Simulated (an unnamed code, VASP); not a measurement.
# TiO2 in VASP and in the unnamed code

INCAR

```
PREC     = Accurate       # precision mode
ENCUT    = 520            # plane-wave cutoff, eV
EDIFF    = 1E-6           # SCF threshold, eV
ISMEAR   = 0              # smearing method
SIGMA    = 0.05           # smearing width, eV
LREAL    = F              # projectors in reciprocal space
LASPH    = T              # aspherical terms in the spheres
NELM     = 150            # most SCF steps
ALGO     = Normal         # electronic algorithm
ISIF     = 2              # what is computed and relaxed
LWAVE    = F              # write WAVECAR
LCHARG   = T              # write CHGCAR
LMAXMIX  = 4              # l up to which the mixer works
LDAU     = T              # DFT+U
LDAUTYPE = 2            
LDAUL    = 2 -1           # shell
LDAUU    = 4 0            # U, eV
LDAUJ    = 0 0          
LDAUPRINT= 1            
GGA      = PE             # functional
IVDW     = 12             # dispersion correction
LELF     = T              # ELF
LVHAR    = T            
NBANDS   = 19             # bands
```

File KPOINTS:

```
Automatic mesh
0
Gamma
  12 12 12
```

The input POSCAR:

```
TiO2
1.0
    1.6191308254      0.9348056179      4.3929178134
   -1.6191308254      0.9348056179      4.3929178134
    0.0000000000     -1.8696112358      4.3929178134
Ti O
1 2
Direct
    0.0000000000      0.0000000000      0.0000000000
    0.6017580785      0.6017580785      0.6017580785
    0.3982419215      0.3982419215      0.3982419215
```

Input for the unnamed code:

```yaml
crystal:
  lattice:
    - [1.6191308254, 0.9348056179, 4.3929178134]
    - [-1.6191308254, 0.9348056179, 4.3929178134]
    - [0.0, -1.8696112358, 4.3929178134]
  atoms:
    - { symbol: Ti, position: [0.0, 0.0, 0.0] }
    - { symbol: O, position: [0.6017580785, 0.6017580785, 0.6017580785] }
    - { symbol: O, position: [0.3982419215, 0.3982419215, 0.3982419215] }
basis:
  ecutwfc: 520.0
kpoints:
  mp_grid: { grid: [12, 12, 12] }
hamiltonian:
  xc: pbe
  pseudopotentials: { kind: paw, paw: { folder: soft_1 } }
  dispersion: d3bj
  hubbard: { sites: [{ species: Ti, l: d, u_eff: 4.0 }] }
scf:
  occupations: { method: gaussian, width: 0.05 }
output:
  forces: true
  stress: true
  eigenvalues: true
```

Alike in both runs: task single point; functional PBE; dispersion D3(BJ); k mesh 12 × 12 × 12; occupations gaussian, width 0.05 eV; no spin polarisation; Hubbard terms Ti d U = 4.0 eV.

```csv
,VASP,unnamed code
version,VASP 6.6.1,unnamed code
potentials or method,"VASP PAW PBE potentials, release 64 (Ti_sv, O)","scalar-relativistic, plane waves, PAW"
plane-wave cutoff (eV),520,520
valence electrons in the cell,24,24
```

```csv
,VASP,unnamed code,unnamed code less VASP
gap on the k mesh at the Fermi level (eV),2.15,2.18,+0.026
least direct gap on the mesh (eV),2.46,2.43,-0.027
pressure (GPa),-13.5,-15.7,-2.28
"traceless stress, the component that is largest in VASP (GPa)",19.27,19.94,+0.673
rms of the force components (eV/Å),0.025,0.100,+0.0753
```

The programs project onto different local orbitals, so the same U acts differently, and such runs can settle in different states. Atom by atom the forces differ by 0.125 eV/Å (rms over components).

How long it took:

|  | VASP | unnamed code |
| --- | --- | --- |
| wall time | not given | 26 s |
| run on | 1 core | 1 thread |
| processor | Intel Xeon 6975P-C (Granite Rapids) | Arm Neoverse N1 |
| launch command | `mpirun -np 1 vasp_std > vasp.out` | `dft run input.yaml --threads 1 --pin off --max-ram 2048MiB --backend cpu --events-out ev --progress --plain --runs-dir out` |

Each time is that of a single run on a shared host, so it is rough. A time includes anything else that the run computed. The unnamed code was a development build.
